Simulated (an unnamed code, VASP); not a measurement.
## GaIr: VASP beside the unnamed code

```
CELL_PARAMETERS angstrom
3.03657 0.00000 0.00000
0.00000 3.03657 0.00000
0.00000 0.00000 3.03657
ATOMIC_POSITIONS crystal
Ga 0.00000 0.00000 0.00000
Ir 0.50000 0.50000 0.50000
```

Alike in both runs: functional BLYP; dispersion D3(BJ); k mesh 11 × 11 × 11; no spin polarisation.

The unnamed code relaxed the structure, and its values are those at the end. VASP's run is a single point on that final structure, the one shown.

|  | VASP | unnamed code |
| --- | --- | --- |
| version | VASP 6.6.1 | unnamed code |
| potentials or method | VASP PAW PBE potentials, release 64 (Ga_d, Ir), cutoff 500 eV | plane waves, PAW |
| occupations | fermi-dirac, width 0.1 eV | fermi-dirac |
| valence electrons in the cell | 22 | 30 |

VASP gave:

```
pressure (GPa) : 1.4
```

Problem. Estimate the unnamed code's values.

Solution. Pressure (GPa): 0.0.

VASP's potentials were made for PBE, not for BLYP. VASP's potentials hold 22 valence electrons a cell and the unnamed code's 30, so a difference there can come from the potentials and not from the codes.

Spin-orbit coupling is off throughout.
